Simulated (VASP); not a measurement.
Runs of VASP 6.6.1 on SrCl2. The structure is that of space group I4/mmm (No. 139), or close to it. The cells are those of the table. 

| level | cell | smearing | gap on the mesh (eV) | pressure (GPa) |
| --- | --- | --- | --- | --- |
| r2SCAN | a = 4.946, b = 4.880, c = 4.880 Å, angles 60.9, 59.6, 59.6°, 3 atoms | gaussian 0.01 eV | (b) | 1.1 |
| r2SCAN | a = 5.000, b = 5.000, c = 5.136 Å, angles 59.1, 59.1, 61.8°, 3 atoms | gaussian 0.01 eV | 5.42 | -1.9 |
| PBE | a = 5.000, b = 5.000, c = 5.136 Å, angles 59.1, 59.1, 61.8°, 3 atoms | fermi-dirac 0.02 eV | (c) | -1.1 |
| PBE | a = 4.946, b = 4.880, c = 4.880 Å, angles 60.9, 59.6, 59.6°, 3 atoms | fermi-dirac 0.02 eV | 5.27 | (a) |

Alike in all rows: task single point; potentials or basis VASP PAW PBE potentials, release 64 (Sr_sv, Cl); no spin polarisation; k mesh 6 × 6 × 6; cutoff (eV) 520.

Problem. Fill in the values left out.

Solution. (a) 1.9; (b) 5.85; (c) 4.80.

Caveats: the PAW data sets were made with another functional, which shifts forces and pressure a little (at least some runs).

A k mesh can miss the band edges, and the runs leave out spin-orbit coupling on Sr.

Wall-clock times with 3 atoms in the input: PBE single point (2 runs), 42 to 57 s each; r2SCAN single point (2 runs), 2.3 to 2.8 min each. They ran on one MPI rank of AMD EPYC 7R13. Launch command: `mpirun -np 1 vasp_std > vasp.out`. The times give a sense of scale, and aren't a controlled comparison. The hosts were shared with other jobs, which can slow a run.
